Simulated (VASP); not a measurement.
# HfPd2N4 (P4/mmm) in VASP: further runs, part 2 of 2

VASP 6.6.1. Earlier steps stand in the parts before.

## Step 4: Single point, PBE (atoms taken out)

INCAR reads:

```
ALGO = Normal
EDIFF = 1E-6
ENCUT = 600
GGA = PE
GGA_COMPAT = F
ISIF = 2
ISMEAR = 0
LASPH = T
LCHARG = F
LREAL = F
LWAVE = F
NBANDS = 34
NELM = 120
PREC = Accurate
SIGMA = 0.15
```

KPOINTS reads:

```
k-points
0
Gamma
  4 4 2
```

POSCAR reads:

```
HfPd2N4
1.0
    2.9675849346      0.0000000000      0.0000000000
    0.0000000000      2.9675849346      0.0000000000
    0.0000000000      0.0000000000      9.1067559071
Hf Pd N
1 2 4
Direct
    0.0000000000      0.0000000000      0.5000000000
    0.5000000000      0.5000000000      0.1443882816
    0.5000000000      0.5000000000      0.8556117184
    0.0000000000      0.0000000000      0.1894158457
    0.0000000000      0.0000000000      0.8105841543
    0.5000000000      0.5000000000      0.4132667819
    0.5000000000      0.5000000000      0.5867332181
```

Potentials or basis: VASP PAW PBE potentials, release 64 (Hf_pv, Pd, N).

Launch:

```bash
$ cat potpaw_PBE.64/Hf_pv/POTCAR potpaw_PBE.64/Pd/POTCAR potpaw_PBE.64/N/POTCAR > POTCAR
$ mpirun -np 1 vasp_std > vasp.out
```

OUTCAR:

```text
EDIFF = 1E-6
   ENCUT = 600
   GGA = PE
   ISIF = 2
   ISMEAR = 0
   LASPH = T
   LREAL = F
   NELM = 120
   PREC = Accurate

 ion  position               nearest neighbor table
   1  0.000  0.000  0.500-   6 2.24   7 2.24   6 2.24   7 2.24   6 2.24   7 2.24   6 2.24   7 2.24

   2  0.500  0.500  0.144-   4 2.14   4 2.14   4 2.14   4 2.14   6 2.45   3 2.63
   3  0.500  0.500  0.856-   5 2.14   5 2.14   5 2.14   5 2.14   7 2.45   2 2.63
   4  0.000  0.000  0.189-   2 2.14   2 2.14   2 2.14   2 2.14
   5  0.000  0.000  0.811-   3 2.14   3 2.14   3 2.14   3 2.14
[... 642 lines left out ...]
  Total       -0.6145069     -0.6145069     -0.3966614      0.0000000      0.0000000      0.0000000
  in kB      -12.2762947    -12.2762947     -7.9242933      0.0000000      0.0000000      0.0000000
  external PRESSURE =     -10.8256276 kB  Pullay stress =       0.0000000 kB

 VOLUME and BASIS-vectors are now :
 -----------------------------------------------------------------------------
  energy-cutoff  :      600.00
  volume of cell :       80.20
      direct lattice vectors                 reciprocal lattice vectors
     2.967584935  0.000000000  0.000000000     0.336974349  0.000000000  0.000000000
     0.000000000  2.967584935  0.000000000     0.000000000  0.336974349  0.000000000
     0.000000000  0.000000000  9.106755907     0.000000000  0.000000000  0.109808587

 POSITION                                       TOTAL-FORCE (eV/Angst)
 -----------------------------------------------------------------------------------
      0.00000      0.00000      4.55338        -0.000000      0.000000      0.000000
      1.48379      1.48379      1.31491        -0.000000     -0.000000     -0.033826
      1.48379      1.48379      7.79185        -0.000000      0.000000      0.033826
      0.00000      0.00000      1.72496        -0.000000     -0.000000      0.009272
      0.00000      0.00000      7.38179         0.000000     -0.000000     -0.009272
      1.48379      1.48379      3.76352        -0.000000      0.000000      0.049006
      1.48379      1.48379      5.34324        -0.000000     -0.000000     -0.049006
 -----------------------------------------------------------------------------------
    total drift:                                0.000000     -0.000000     -0.000000

  FREE ENERGIE OF THE ION-ELECTRON SYSTEM (eV)
  ---------------------------------------------------
  free  energy   TOTEN  =       -50.5191109631 eV

  energy  without entropy=      -50.4953446621  energy(sigma->0) =      -50.50722781
```

OSZICAR:

```text
N       E                     dE             d eps       ncg     rms          rms(c)
DAV:   1     0.357887780917E+03    0.35789E+03   -0.28648E+04   816   0.162E+03
DAV:   2    -0.332609660222E+02   -0.39115E+03   -0.36836E+03   920   0.393E+02
DAV:   3    -0.600243290650E+02   -0.26763E+02   -0.25984E+02  1000   0.101E+02
DAV:   4    -0.605422365864E+02   -0.51791E+00   -0.51541E+00   976   0.140E+01
DAV:   5    -0.605522309681E+02   -0.99944E-02   -0.99842E-02   976   0.181E+00    0.610E+01
DAV:   6    -0.583569523576E+02    0.21953E+01   -0.72919E+01  1024   0.625E+01    0.531E+01
DAV:   7    -0.508391757815E+02    0.75178E+01   -0.31557E+01   938   0.434E+01    0.357E+01
DAV:   8    -0.522915388960E+02   -0.14524E+01   -0.10248E+01  1006   0.187E+01    0.140E+01
DAV:   9    -0.506061204597E+02    0.16854E+01   -0.53902E+00  1074   0.187E+01    0.434E+00
DAV:  10    -0.505293521334E+02    0.76768E-01   -0.66266E-01   882   0.486E+00    0.218E+00
DAV:  11    -0.505193855164E+02    0.99666E-02   -0.63323E-02   940   0.137E+00    0.819E-01
DAV:  12    -0.505192262029E+02    0.15931E-03   -0.38829E-03   942   0.351E-01    0.282E-01
DAV:  13    -0.505191381795E+02    0.88023E-04   -0.33263E-04   950   0.104E-01    0.132E-01
DAV:  14    -0.505191160480E+02    0.22131E-04   -0.57546E-05  1016   0.549E-02    0.386E-02
DAV:  15    -0.505191114864E+02    0.45616E-05   -0.11125E-05   996   0.218E-02    0.124E-02
DAV:  16    -0.505191109631E+02    0.52330E-06   -0.17152E-06   632   0.873E-03
   1 F= -.50519111E+02 E0= -.50507228E+02  d E =-.237663E-01
```

stdout:

```text
POSCAR found type information on POSCAR HfPdN
 POSCAR found :  3 types and       7 ions
 scaLAPACK will be used
 LDA part: xc-table for (Slater+PW92), standard interpolation
 POSCAR, INCAR and KPOINTS ok, starting setup
 FFT: planning ... GRIDC
 FFT: planning ... GRID_SOFT
 FFT: planning ... GRID
 WAVECAR not read
 entering main loop
```

Run time: 51 s. Hardware: 1 thread of Intel Xeon 8259CL, shared host; peak memory 0.22 GiB.

What came out:

```yaml
Free_energy: -50.5191 eV
Pressure: -1.1 GPa
Largest_force: 0.049 eV/Å
Band_gap_on_the_k_mesh: zero (bands 25 and 26 overlap by 1.62 eV)
```

Forces in eV/Å, atoms in the order of the input:
```
Hf   0.000  0.000  0.000
Pd   0.000  0.000 -0.034
Pd   0.000  0.000  0.034
N    0.000  0.000  0.009
N    0.000  0.000 -0.009
N    0.000  0.000  0.049
N    0.000  0.000 -0.049
```

Stress tensor (GPa, compression positive):
```
-1.23  0.00  0.00
 0.00 -1.23  0.00
 0.00  0.00 -0.79
```

Levels at points of the mesh, in eV from the Fermi level:
```tsv
k point	band 21	band 22	band 23	band 24	band 25	band 26	band 27	band 28	band 29	band 30
(0.00, 0.00, 0.00)	-2.24	-1.71	-0.98	-0.98	-0.68	-0.68	-0.11	-0.11	0.36	3.27
(0.50, 0.00, 0.00)	-1.28	-0.65	-0.58	-0.50	0.49	0.61	3.50	3.50	3.57	3.94
(0.50, 0.50, 0.00)	-2.22	-1.31	-1.29	-1.25	-1.04	-1.04	0.76	1.05	4.86	5.08
(0.00, 0.00, 0.50)	-1.82	-1.70	-1.14	-1.14	-0.57	-0.57	-0.12	-0.12	0.18	3.48
(0.50, 0.00, 0.50)	-1.32	-0.96	-0.27	0.27	0.58	0.73	3.38	3.47	3.60	3.71
(0.50, 0.50, 0.50)	-2.49	-1.31	-1.25	-1.04	-1.04	-0.66	0.86	0.89	5.02	5.05
```

Caveat: the k points lie up to 0.53 Å⁻¹ apart, too coarse for converged energies and pressures of a metal; the cell differs from its parent crystal (atoms taken out); spin-orbit coupling is left out, which moves the levels of the heavy elements.

## Step 5: Overview

| cell | k mesh | gap on the mesh (eV) | pressure (GPa) | largest force (eV/Å) |
| --- | --- | --- | --- | --- |
| a = 3.859, b = 3.859, c = 5.471 Å, 7 atoms, atomic positions A | 3 × 3 × 2 | none | -1.8 | 0.02 |
| a = 4.368, b = 4.368, c = 4.399 Å, 7 atoms, atomic positions B | 3 × 3 × 3 | none | -1.5 | - |
| a = 2.968, b = 2.968, c = 9.107 Å, 7 atoms, atomic positions C | 4 × 4 × 2 | none | -1.1 | 0.05 |

Alike in all rows: task single point; level PBE; potentials or basis VASP PAW PBE potentials, release 64 (Hf_pv, Pd, N); no spin polarisation; cutoff (eV) 600; smearing gaussian 0.15 eV.

Caveats: all runs use coarse meshes; spin-orbit coupling is left out, which moves the levels of the heavy elements.

Total energies depend on the potentials used, so only differences within one code and one set of settings carry meaning.
